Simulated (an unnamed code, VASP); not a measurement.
# Two plane-wave programs on LaSiO

```
CELL_PARAMETERS angstrom
5.01972 0.00000 0.00000
0.00000 5.01972 0.00000
0.00000 0.00000 4.48315
ATOMIC_POSITIONS crystal
La 0.00000 0.00000 0.00000
La 0.50000 0.50000 0.00000
Si 0.50000 0.00000 0.51852
Si 0.00000 0.50000 0.48148
O 0.50000 0.00000 0.13015
O 0.00000 0.50000 0.86985
```

Change from the starting cell: species swapped into the GdSiRu type (P4/nmm, No. 129).

Alike in both runs: task relaxation of cell and atoms; functional PBE; k mesh 8 × 8 × 8; occupations gaussian, width 0.1 eV; no spin polarisation.

|  | VASP | unnamed code |
| --- | --- | --- |
| version | VASP 6.6.1 | unnamed code |
| potentials or method | VASP PAW PBE potentials, release 64 (La, Si, O) | scalar-relativistic, plane waves, PAW |
| plane-wave cutoff (eV) | 600 | 420 |
| valence electrons in the cell | 42 | 42 |

```csv
,VASP,unnamed code,unnamed code less VASP
"gap on the k mesh at the Fermi level, each at its own relaxed structure (eV)",none,none,-
relaxed volume (Å³/atom),18.77,18.82,+0.053
relaxed length of the cell vector where the two differ most in proportion (Å),5.010,5.016,+0.0055
```

A gap of «none» marks a metal or a gap that the smearing closes.

Spin-orbit coupling is off throughout.

Time and hardware:

|  | VASP | unnamed code |
| --- | --- | --- |
| wall time | not given | 211 s |
| run on | 1 core | 1 thread |
| processor | AMD EPYC 9R45 (Zen 5) | Intel Xeon at 2.5 GHz (Skylake/Cascade Lake) |
| launch command | `mpirun -np 1 vasp_std > vasp.out` | `dft run input.yaml --threads 1 --pin off --max-ram 2560MiB --backend cpu --events-out ev --progress --plain --runs-dir out` |

Each time is that of a single run on a host shared with other jobs, which can slow it. The unnamed code's time covers its whole relaxation, of 5 steps. The unnamed code was a development build.
